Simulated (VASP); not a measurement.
# Fe (P6_3/mmc) in VASP: a series of runs, part 2 of 3

VASP 6.6.1. The steps go on from the part before.

### 3 Electric field gradients, PBE (volume scaled by 0.96)

INCAR

```
SYSTEM = Fe
ALGO = Normal
EDIFF = 1E-8
ENCUT = 520
GGA = PE
ISIF = 2
ISMEAR = -1
LASPH = .True.
LCHARG = .False.
LEFG = .True.
LREAL = .False.
LWAVE = .False.
NBANDS = 15
NELM = 80
PREC = Accurate
SIGMA = 0.08
```

KPOINTS

```
k-points
0
Gamma
  17 17 10
  0 0 0
```

POSCAR

```
Fe
1.0
    2.4012595311      0.0000000000      0.0000000000
   -1.2006297656      2.0795517550      0.0000000000
    0.0000000000      0.0000000000      3.7900100715
Fe
2
Direct
    0.3333333333      0.6666666667      0.2500000000
    0.6666666667      0.3333333333      0.7500000000
```

Potentials or basis: VASP PAW PBE potentials, release 64 (Fe).

Launch:

```bash
cat potpaw_PBE.64/Fe/POTCAR > POTCAR
mpirun -np 1 vasp_std > vasp.out
```

OUTCAR:

```text
SYSTEM = Fe
   EDIFF = 1E-8
   ENCUT = 520
   GGA = PE
   ISIF = 2
   ISMEAR = -1
   LASPH = .True.
   LREAL = .False.
   NELM = 80
   PREC = Accurate

 ion  position               nearest neighbor table
   1  0.333  0.667  0.250-   2 2.35   2 2.35   2 2.35   2 2.35   2 2.35   2 2.35
   2  0.667  0.333  0.750-   1 2.35   1 2.35   1 2.35   1 2.35   1 2.35   1 2.35

  LATTYP: Found a hexagonal cell.
 ALAT       =     2.4012595311
 C/A-ratio  =     1.5783425417

  Lattice vectors:

 A1 = (   2.4012595311,   0.0000000000,   0.0000000000)
 A2 = (  -1.2006297656,   2.0795517550,   0.0000000000)
 A3 = (   0.0000000000,   0.0000000000,   3.7900100715)

Analysis of symmetry for initial positions (statically):
=====================================================================
 Subroutine PRICEL returns:
 Original cell was already a primitive cell.

 Routine SETGRP: Setting up the symmetry group for a
 hexagonal supercell.
[... 623 lines left out ...]
  volume of cell :       18.93
      direct lattice vectors                 reciprocal lattice vectors
     2.401259531  0.000000000  0.000000000     0.416448113  0.240436430  0.000000000
    -1.200629766  2.079551755  0.000000000     0.000000000  0.480872860  0.000000000
     0.000000000  0.000000000  3.790010071     0.000000000  0.000000000  0.263851542

 POSITION                                       TOTAL-FORCE (eV/Angst)
 -----------------------------------------------------------------------------------
     -0.00000      1.38637      0.94750        -0.000000     -0.000000      0.000000
      1.20063      0.69318      2.84251         0.000000      0.000000      0.000000
 -----------------------------------------------------------------------------------
    total drift:                                0.000000      0.000000     -0.000000

  FREE ENERGIE OF THE ION-ELECTRON SYSTEM (eV)
  ---------------------------------------------------
  free  energy   TOTEN  =       -16.2289397081 eV

  energy  without entropy=      -16.1784478082  energy(sigma->0) =      -16.20369376

 Electric field gradients (V/A^2)
---------------------------------------------------------------------
 ion       V_xx      V_yy      V_zz      V_xy      V_xz      V_yz
---------------------------------------------------------------------
   1       4.216     4.217    -8.432     0.001     0.000    -0.000
   2       4.216     4.217    -8.432     0.001    -0.000     0.000
---------------------------------------------------------------------

 Electric field gradients after diagonalization (V/A^2)
 (convention: |V_zz| > |V_xx| > |V_yy|)
----------------------------------------------------------------------
 ion       V_xx      V_yy      V_zz     asymmetry (V_yy - V_xx)/ V_zz
----------------------------------------------------------------------
   1       4.217     4.215    -8.432       0.000
   2       4.217     4.215    -8.432       0.000
----------------------------------------------------------------------

           NMR quadrupolar parameters

 Cq : quadrupolar parameter    Cq=e*Q*V_zz/h
 eta: asymmetry parameters     (V_yy - V_xx)/ V_zz
 Q  : nuclear electric quadrupole moment in mb (millibarn)
----------------------------------------------------------------------
 ion       Cq(MHz)       eta       Q (mb)
----------------------------------------------------------------------
   1      -0.020       0.000       1.000
   2      -0.020       0.000       1.000
----------------------------------------------------------------------
```

OSZICAR:

```text
N       E                     dE             d eps       ncg     rms          rms(c)
DAV:   1     0.773680237261E+02    0.77368E+02   -0.71936E+03  6028   0.145E+03
DAV:   2    -0.172813801581E+02   -0.94649E+02   -0.84258E+02  5940   0.247E+02
DAV:   3    -0.192443517063E+02   -0.19630E+01   -0.18911E+01  7263   0.515E+01
DAV:   4    -0.192564111528E+02   -0.12059E-01   -0.12058E-01  6962   0.350E+00
DAV:   5    -0.192565656358E+02   -0.15448E-03   -0.15448E-03  7431   0.388E-01    0.187E+01
DAV:   6    -0.164048957037E+02    0.28517E+01   -0.10536E+01  6661   0.711E+01    0.175E+00
DAV:   7    -0.162703561022E+02    0.13454E+00   -0.58608E-01  7186   0.151E+01    0.120E+00
DAV:   8    -0.162392369718E+02    0.31119E-01   -0.41346E-03  9024   0.960E-01    0.541E-01
DAV:   9    -0.162289701136E+02    0.10267E-01   -0.18658E-03  8905   0.500E-01    0.708E-02
DAV:  10    -0.162289434590E+02    0.26655E-04   -0.11706E-04  7772   0.187E-01    0.297E-02
DAV:  11    -0.162289379861E+02    0.54729E-05   -0.67124E-06  7942   0.583E-02    0.437E-03
DAV:  12    -0.162289391269E+02   -0.11408E-05   -0.35296E-07  6654   0.705E-03    0.194E-03
DAV:  13    -0.162289395928E+02   -0.46587E-06   -0.43134E-09  5078   0.107E-03    0.199E-04
DAV:  14    -0.162289397104E+02   -0.11760E-06   -0.14969E-09  3642   0.373E-04    0.533E-05
DAV:  15    -0.162289397081E+02    0.22555E-08   -0.19584E-10  3432   0.172E-04
   1 F= -.16228940E+02 E0= -.16203694E+02  d E =-.504919E-01
```

stdout:

```text
POSCAR found type information on POSCAR Fe
 POSCAR found :  1 types and       2 ions
 scaLAPACK will be used
 LDA part: xc-table for (Slater+PW92), standard interpolation
 POSCAR, INCAR and KPOINTS ok, starting setup
 FFT: planning ... GRIDC
 FFT: planning ... GRID_SOFT
 FFT: planning ... GRID
 WAVECAR not read
 entering main loop
ion   1

ion   2
```

Run time: 31 s. Hardware: 1 thread of Intel Xeon Platinum 8488C (Sapphire Rapids), shared host; peak memory 0.16 GiB.

What came out:

| Item | Value |
| --- | --- |
| Free energy | -16.2289 eV |
| Pressure | 25.1 GPa |
| Band gap on the k mesh | zero (band 8 reaches 8.71 eV, above the bottom of band 9 at 6.69 eV) |

Electric field gradients, principal values (V/Å²):
```
atom  least  middle  greatest (by size)
1 Fe  4.215   4.217              -8.432
2 Fe  4.215   4.217              -8.432
```

Caveat: without QUAD_EFG the Cq values of the log hold for a quadrupole moment of 1 mb, not for the nuclei; the run has no spin polarisation. Spin polarisation is off, so any magnetic state and its effect on volume and gap are missing.

### 4 Electric field gradients, PBE (volume scaled by 0.96)

INCAR

```
PREC     = Accurate       # precision mode
ENCUT    = 520            # plane-wave cutoff, eV
EDIFF    = 1E-8           # SCF threshold, eV
ISMEAR   = -1             # smearing method
SIGMA    = 0.08           # smearing width, eV
LREAL    = F              # projectors in reciprocal space
LASPH    = T              # aspherical terms in the spheres
NELM     = 80             # most SCF steps
ALGO     = Normal         # electronic algorithm
ISIF     = 2              # what is computed and relaxed
LWAVE    = F              # write WAVECAR
LCHARG   = F              # write CHGCAR
GGA      = PE             # functional
LEFG     = T            
NBANDS   = 15             # bands
```

KPOINTS

```
regular mesh
0
Gamma
  17 17 10
```

POSCAR is that of step 3.

Potentials or basis: VASP PAW PBE potentials, release 64 (Fe).

Launch:

```bash
cat potpaw_PBE.64/Fe/POTCAR > POTCAR
mpirun -np 1 vasp_std > vasp.out
```

OUTCAR:

```text
PREC = Accurate
   ENCUT = 520
   EDIFF = 1E-8
   ISMEAR = -1
   LREAL = F
   LASPH = T
   NELM = 80
   ISIF = 2
   GGA = PE

 ion  position               nearest neighbor table
   1  0.333  0.667  0.250-   2 2.35   2 2.35   2 2.35   2 2.35   2 2.35   2 2.35
   2  0.667  0.333  0.750-   1 2.35   1 2.35   1 2.35   1 2.35   1 2.35   1 2.35

  LATTYP: Found a hexagonal cell.
 ALAT       =     2.4012595311
 C/A-ratio  =     1.5783425417

  Lattice vectors:

 A1 = (   2.4012595311,   0.0000000000,   0.0000000000)
 A2 = (  -1.2006297656,   2.0795517550,   0.0000000000)
 A3 = (   0.0000000000,   0.0000000000,   3.7900100715)

Analysis of symmetry for initial positions (statically):
=====================================================================
 Subroutine PRICEL returns:
 Original cell was already a primitive cell.

 Routine SETGRP: Setting up the symmetry group for a
 hexagonal supercell.

 Subroutine GETGRP returns: Found 24 space group operations
 (whereof 12 operations were pure point group operations)
 out of a pool of 24 trial point group operations.

The static configuration has the point symmetry D_3d.
 The point group associated with its full space group is D_6h.

Analysis of symmetry for dynamics (positions and initial velocities):
=====================================================================
 Subroutine PRICEL returns:
 Original cell was already a primitive cell.

 Routine SETGRP: Setting up the symmetry group for a
 hexagonal supercell.

 Subroutine GETGRP returns: Found 24 space group operations
 (whereof 12 operations were pure point group operations)
 out of a pool of 24 trial point group operations.
[... 578 lines left out ...]
      6       6.1216      2.00000
      7       6.5535      2.00000
      8       7.2673      1.99700
      9       7.9038      0.37859
     10       8.4952      0.00029
     11       8.8159      0.00001
     12      15.6495      0.00000
     13      17.7277      0.00000
     14      21.9543      0.00000
     15      22.8615      0.00000

 [... further k-points ...]

------------------------ aborting loop because EDIFF is reached ----------------------------------------

  FORCE on cell =-STRESS in cart. coord.  units (eV):
  Direction    XX          YY          ZZ          XY          YZ          ZX
  --------------------------------------------------------------------------------------
  -------------------------------------------------------------------------------------
  Total        2.8897295      2.8897295      3.1020940     -0.0000000      0.0000000      0.0000000
  in kB      244.6349890    244.6349890    262.6130694     -0.0000000      0.0000000      0.0000000
  external PRESSURE =     250.6276825 kB  Pullay stress =       0.0000000 kB

 VOLUME and BASIS-vectors are now :
 -----------------------------------------------------------------------------
  energy-cutoff  :      520.00
  volume of cell :       18.93
      direct lattice vectors                 reciprocal lattice vectors
     2.401259531  0.000000000  0.000000000     0.416448113  0.240436430  0.000000000
    -1.200629766  2.079551755  0.000000000     0.000000000  0.480872860  0.000000000
     0.000000000  0.000000000  3.790010071     0.000000000  0.000000000  0.263851542

 POSITION                                       TOTAL-FORCE (eV/Angst)
 -----------------------------------------------------------------------------------
     -0.00000      1.38637      0.94750        -0.000000     -0.000000      0.000000
      1.20063      0.69318      2.84251         0.000000      0.000000      0.000000
 -----------------------------------------------------------------------------------
    total drift:                                0.000000      0.000000     -0.000000

  FREE ENERGIE OF THE ION-ELECTRON SYSTEM (eV)
  ---------------------------------------------------
  free  energy   TOTEN  =       -16.2289397081 eV

  energy  without entropy=      -16.1784478082  energy(sigma->0) =      -16.20369376

 Electric field gradients (V/A^2)
---------------------------------------------------------------------
 ion       V_xx      V_yy      V_zz      V_xy      V_xz      V_yz
---------------------------------------------------------------------
   1       4.216     4.217    -8.432     0.001     0.000    -0.000
   2       4.216     4.217    -8.432     0.001    -0.000     0.000
---------------------------------------------------------------------

 Electric field gradients after diagonalization (V/A^2)
 (convention: |V_zz| > |V_xx| > |V_yy|)
----------------------------------------------------------------------
 ion       V_xx      V_yy      V_zz     asymmetry (V_yy - V_xx)/ V_zz
----------------------------------------------------------------------
   1       4.217     4.215    -8.432       0.000
   2       4.217     4.215    -8.432       0.000
----------------------------------------------------------------------

           NMR quadrupolar parameters

 Cq : quadrupolar parameter    Cq=e*Q*V_zz/h
 eta: asymmetry parameters     (V_yy - V_xx)/ V_zz
 Q  : nuclear electric quadrupole moment in mb (millibarn)
----------------------------------------------------------------------
 ion       Cq(MHz)       eta       Q (mb)
----------------------------------------------------------------------
   1      -0.020       0.000       1.000
   2      -0.020       0.000       1.000
----------------------------------------------------------------------
```

OSZICAR:

```text
N       E                     dE             d eps       ncg     rms          rms(c)
DAV:   1     0.773680237261E+02    0.77368E+02   -0.71936E+03  6028   0.145E+03
DAV:   2    -0.172813801581E+02   -0.94649E+02   -0.84258E+02  5940   0.247E+02
DAV:   3    -0.192443517063E+02   -0.19630E+01   -0.18911E+01  7263   0.515E+01
DAV:   4    -0.192564111528E+02   -0.12059E-01   -0.12058E-01  6962   0.350E+00
DAV:   5    -0.192565656358E+02   -0.15448E-03   -0.15448E-03  7431   0.388E-01    0.187E+01
DAV:   6    -0.164048957037E+02    0.28517E+01   -0.10536E+01  6661   0.711E+01    0.175E+00
DAV:   7    -0.162703561022E+02    0.13454E+00   -0.58608E-01  7186   0.151E+01    0.120E+00
DAV:   8    -0.162392369718E+02    0.31119E-01   -0.41346E-03  9024   0.960E-01    0.541E-01
DAV:   9    -0.162289701136E+02    0.10267E-01   -0.18658E-03  8905   0.500E-01    0.708E-02
DAV:  10    -0.162289434590E+02    0.26655E-04   -0.11706E-04  7772   0.187E-01    0.297E-02
DAV:  11    -0.162289379861E+02    0.54729E-05   -0.67124E-06  7942   0.583E-02    0.437E-03
DAV:  12    -0.162289391269E+02   -0.11408E-05   -0.35296E-07  6654   0.705E-03    0.194E-03
DAV:  13    -0.162289395928E+02   -0.46587E-06   -0.43134E-09  5078   0.107E-03    0.199E-04
DAV:  14    -0.162289397104E+02   -0.11760E-06   -0.14969E-09  3642   0.373E-04    0.533E-05
DAV:  15    -0.162289397081E+02    0.22555E-08   -0.19584E-10  3432   0.172E-04
   1 F= -.16228940E+02 E0= -.16203694E+02  d E =-.504919E-01
```

It took 31 s on 1 thread of Intel Xeon Platinum 8488C (Sapphire Rapids), shared host; peak memory 0.16 GiB.

What came out:

* Free energy: -16.2289 eV
* Pressure: 25.1 GPa
* Band gap on the k mesh: zero (band 8 reaches 8.71 eV, above the bottom of band 9 at 6.69 eV)

Electric field gradients, principal values (V/Å²):
| atom | least | middle | greatest (by size) |
| --- | --- | --- | --- |
| 1 Fe | 4.215 | 4.217 | -8.432 |
| 2 Fe | 4.215 | 4.217 | -8.432 |

Caveat: without QUAD_EFG the Cq values of the log hold for a quadrupole moment of 1 mb, not for the nuclei; the run has no spin polarisation. Spin polarisation is off, so any magnetic state and its effect on volume and gap are missing.

### 5 Electric field gradients, PBE (volume scaled by 0.98)

INCAR

```
ALGO = Normal
EDIFF = 1E-8
ENCUT = 520
GGA = PE
ISIF = 2
ISMEAR = -1
LASPH = True
LCHARG = False
LEFG = True
LREAL = False
LWAVE = False
NBANDS = 15
NELM = 100
PREC = Accurate
SIGMA = 0.08
```

KPOINTS

```
k-points
0
Gamma
  17 17 10
```

POSCAR

```
Fe
1.0
    2.4178204650      0.0000000000      0.0000000000
   -1.2089102325      2.0938939445      0.0000000000
    0.0000000000      0.0000000000      3.8161488980
Fe
2
Direct
    0.3333333333      0.6666666667      0.2500000000
    0.6666666667      0.3333333333      0.7500000000
```

Potentials or basis: VASP PAW PBE potentials, release 64 (Fe).

Launch:

```bash
cat potpaw_PBE.64/Fe/POTCAR > POTCAR
mpirun -np 1 vasp_std > vasp.out
```

OUTCAR:

```text
EDIFF = 1E-8
   ENCUT = 520
   GGA = PE
   ISIF = 2
   ISMEAR = -1
   LASPH = True
   LREAL = False
   NELM = 100
   PREC = Accurate

 ion  position               nearest neighbor table
   1  0.333  0.667  0.250-   2 2.36   2 2.36   2 2.36   2 2.36   2 2.36   2 2.36
   2  0.667  0.333  0.750-   1 2.36   1 2.36   1 2.36   1 2.36   1 2.36   1 2.36

  LATTYP: Found a hexagonal cell.
 ALAT       =     2.4178204650
 C/A-ratio  =     1.5783425417

  Lattice vectors:

 A1 = (   2.4178204650,   0.0000000000,   0.0000000000)
[... 647 lines left out ...]
  ---------------------------------------------------
  free  energy   TOTEN  =       -16.2807090139 eV

  energy  without entropy=      -16.2287352008  energy(sigma->0) =      -16.25472211

 Electric field gradients (V/A^2)
---------------------------------------------------------------------
 ion       V_xx      V_yy      V_zz      V_xy      V_xz      V_yz
---------------------------------------------------------------------
   1       4.061     4.061    -8.122     0.001     0.000    -0.000
   2       4.061     4.061    -8.122     0.001    -0.000     0.000
---------------------------------------------------------------------

 Electric field gradients after diagonalization (V/A^2)
 (convention: |V_zz| > |V_xx| > |V_yy|)
----------------------------------------------------------------------
 ion       V_xx      V_yy      V_zz     asymmetry (V_yy - V_xx)/ V_zz
----------------------------------------------------------------------
   1       4.062     4.060    -8.122       0.000
   2       4.062     4.060    -8.122       0.000
----------------------------------------------------------------------

           NMR quadrupolar parameters

 Cq : quadrupolar parameter    Cq=e*Q*V_zz/h
 eta: asymmetry parameters     (V_yy - V_xx)/ V_zz
 Q  : nuclear electric quadrupole moment in mb (millibarn)
----------------------------------------------------------------------
 ion       Cq(MHz)       eta       Q (mb)
----------------------------------------------------------------------
   1      -0.020       0.000       1.000
   2      -0.020       0.000       1.000
----------------------------------------------------------------------
```

It took 32 s on 1 thread of Intel Xeon Platinum 8488C (Sapphire Rapids), shared host; peak memory 0.16 GiB.

Results:

* Free energy: -16.2807 eV
* Pressure: 17.2 GPa
* Band gap on the k mesh: zero (band 8 reaches 8.43 eV, above the bottom of band 9 at 6.47 eV)

Levels at points of the mesh, in eV from the Fermi level:
```tsv
k point	band 5	band 6	band 7	band 8	band 9	band 10	band 11	band 12
(0.00, 0.00, 0.00)	-1.64	-1.28	-1.28	-0.92	-0.92	0.58	0.76	0.76
(0.00, 0.00, 0.50)	-1.92	-1.92	-1.92	-1.92	0.35	0.35	0.35	0.35
```

Electric field gradients, principal values (V/Å²):
```tsv
atom	least	middle	greatest (by size)
1 Fe	4.060	4.062	-8.122
2 Fe	4.060	4.062	-8.122
```

Caveat: without QUAD_EFG the Cq values of the log hold for a quadrupole moment of 1 mb, not for the nuclei; the run has no spin polarisation. Spin polarisation is off, so any magnetic state and its effect on volume and gap are missing.

(Continued in part 3 of 3.)
